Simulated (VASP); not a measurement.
Crystal: Ga2BAs3.

```
CELL_PARAMETERS angstrom
3.74000 0.00000 0.00000
-1.87000 3.23894 0.00000
0.00000 0.00000 9.16000
ATOMIC_POSITIONS crystal
Ga 0.66667 0.33333 0.33330
Ga 0.33333 0.66667 0.00000
B 0.00000 0.00000 0.66670
As 0.33333 0.66667 0.25000
As 0.00000 0.00000 0.91670
As 0.66667 0.33333 0.58330
```

* Program: VASP 6.6.1
* Task: relaxation of cell and atoms
* Functional: PBE
* Potentials or basis: VASP PAW PBE potentials, release 64 (Ga_d, B, As)
* Cutoff: 500 eV
* k mesh: 5 × 5 × 2
* Occupations: gaussian, width 0.2 eV
* Spin: no spin polarisation

At the start: pressure 11.5 GPa; volume 18.49 Å³/atom.

Question: Where does the relaxation end?

Answer: Over 8 steps the energy falls by 178.6 meV/atom and the volume is 20.48 Å³/atom (+10.8 %); space group P3m1 (No. 156, to 0.1 Å) before and after.

The path:
```tsv
step	energy change (eV)	largest force (eV/Å)	pressure (GPa)	volume (Å³)
1	0.0000	3.1526	11.47	110.96
2	-0.7362	0.8017	-5.09	133.60
3	-0.8241	1.2723	-2.14	127.10
4	-0.9914	0.6039	-0.98	124.52
5	-1.0322	0.5928	0.27	122.56
6	-1.0671	0.2614	0.29	122.22
7	-1.0672	0.2661	0.30	122.21
8	-1.0714	0.0484	-0.20	122.91
```

Final structure:
```
Ga B As
1.0
     3.86619    0.00000    0.00000
    -1.93309    3.34822    0.00000
     0.00000    0.00000    9.49487
Ga B As
2 1 3
Direct
  0.66667 0.33333 0.34567
  0.33333 0.66667 0.98839
  0.00000 0.00000 0.67157
  0.33333 0.66667 0.24750
  0.00000 0.00000 0.89100
  0.66667 0.33333 0.60587
```

Caveat: the k points lie up to 0.38 Å⁻¹ apart in the final cell; the relaxation stopped at a loose force limit of 0.08 eV/Å, so its end isn't a converged minimum.

Time and hardware: the PBE cell relaxation behind this (6 atoms in its input) took 6.9 min of wall time on one MPI rank of Intel Xeon 8481C. Launch command: `mpirun -np 1 vasp_std > vasp.out`. The host was shared, so the time is rough.
